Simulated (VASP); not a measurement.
Here is a VASP 6.6.1 calculation.

File INCAR:

```
SYSTEM = In2O3
PREC = Accurate
ENCUT = 520
EDIFF = 1E-7
ISMEAR = 0
SIGMA = 0.1
LREAL = .FALSE.
LASPH = .TRUE.
NELM = 100
ALGO = Normal
ISIF = 2
LWAVE = .FALSE.
LCHARG = .FALSE.
GGA = PE
NBANDS = 55
```

Contents of KPOINTS:

```
regular mesh
0
G
  3 3 3
  0 0 0
```

The input POSCAR:

```
In2O3
1.0
    2.7749830000      4.8038810000     -0.0051250000
   -2.7690670000      4.8004650000     -0.0347710000
    0.0241600000     -3.2217520000      4.8796830000
In O
4 6
Direct
    0.3439131023      0.3544876020      0.0753273200
    0.1677185932      0.1381243452      0.4468262138
    0.6372735263      0.6251263094      0.9215824663
    0.8691672294      0.8446503538      0.5613052773
    0.5504526888      0.9635257335      0.7610703038
    0.2416447448      0.5597627413      0.7474948556
    0.9704032983      0.2321770755      0.7355224399
    0.4760598762      0.0070012674      0.2348474784
    0.7394604277      0.4526453211      0.2600209204
    0.0370855150      0.7703146743      0.2307645138
```

Potentials or basis: VASP PAW PBE potentials, release 64 (In_d, O).

Run with:

```sh
$ cat potpaw_PBE.64/In_d/POTCAR potpaw_PBE.64/O/POTCAR > POTCAR
$ mpirun -np 1 vasp_std > vasp.out
```

Problem. What does it give for the largest force?

Solution. 1.967 eV/Å.

Problem. Estimate the pressure.

Solution. 5.3 GPa.

Problem. Estimate the band gap on the k mesh.

Solution. 0.93 eV, indirect (least direct gap 1.02 eV).

Stress tensor (GPa, compression positive):
```
 4.94  0.27 -0.04
 0.27  4.28  2.27
-0.04  2.27  6.81
```

Caveat: the k points lie up to 0.46 Å⁻¹ apart; spin-orbit coupling is left out, which moves the levels of the heavy elements; forces of over 1 eV/Å act on the atoms, so gaps and moduli don't describe the material at rest. PBE gaps usually lie below the measured ones, often by a third to a half.

The PBE single point behind this (10 atoms in its input) needed 2.3 min of wall time on one MPI rank of Intel Xeon Platinum 8259CL (Skylake/Cascade Lake). The host was shared with other jobs.
